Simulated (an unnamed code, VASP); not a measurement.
# One calculation of Sr, two programs

The input INCAR:

```
SYSTEM = Sr
  PREC = Accurate
  ENCUT = 500
  EDIFF = 1E-6
  ISMEAR = -1
  SIGMA = 0.6
  LREAL = .FALSE.
  LASPH = .TRUE.
  NELM = 120
  ALGO = Normal
  ISIF = 2
  LWAVE = .FALSE.
  LCHARG = .FALSE.
  NBANDS = 11
  GGA_COMPAT = .FALSE.
```

The input KPOINTS:

```
regular mesh
0
G
  9 9 9
  0 0 0
```

File POSCAR:

```
Sr
1.0
    0.0000000000      2.9028949114      2.9028949114
    2.9028949114      0.0000000000      2.9028949114
    2.9028949114      2.9028949114      0.0000000000
Sr
1
Direct
    0.0000000000      0.0000000000      0.0000000000
```

Input for the unnamed code:

```yaml
crystal:
  lattice:
    - [0.0, 2.9028949114, 2.9028949114]
    - [2.9028949114, 0.0, 2.9028949114]
    - [2.9028949114, 2.9028949114, 0.0]
  atoms:
    - { symbol: Sr, position: [0.0, 0.0, 0.0] }
hamiltonian:
  xc: lda
  pseudopotentials:
    kind: paw
    paw:
      Sr: "pseudopotentials/Sr.paw"
basis:
  ecutwfc: 420
  fft_grid_basis: typed
kpoints:
  mp_grid: { grid: [9, 9, 9], shift: [0, 0, 0] }
magnetization:
  spin_polarized: false
scf:
  occupations: { method: fermi_dirac, width: 0.6 }
  lower_state_search: "off"
output:
  stress: true
  write_density: true
  write_potential: true
  elf: true
  volumetric_format: npy
```

Alike in both runs: task single point; functional LDA; k mesh 9 × 9 × 9; occupations fermi-dirac, width 0.6 eV; no spin polarisation.

|  | VASP | unnamed code |
| --- | --- | --- |
| version | VASP 6.6.1 | unnamed code |
| potentials or method | VASP PAW LDA potentials, release 64 (Sr_sv), cutoff 500 eV | plane waves (420 eV) with PAW, scalar-relativistic |
| valence electrons in the cell | 10 | 10 |

```csv
,VASP,unnamed code,unnamed code less VASP
pressure (GPa),0.5,0.5,0.00
```

LDA's correlation is that of Perdew and Zunger in VASP and of Perdew and Wang (1992) in the unnamed code.

Run times:

|  | unnamed code | VASP |
| --- | --- | --- |
| wall time | 1 s | not given |
| run on | 2 threads | 1 core |
| processor | Arm Neoverse V1 | AMD EPYC 7R13 (Zen 3) |
| launch command | `dft run input.yaml --threads 2 --pin off --max-ram 5120MiB --backend cpu --events-out ev --progress --plain --runs-dir out` | `mpirun -np 1 vasp_std > vasp.out` |

Each time is that of a single run on a shared host, so it is rough. A time includes anything else that the run computed. The unnamed code was a development build. These times show the scale of the cost.
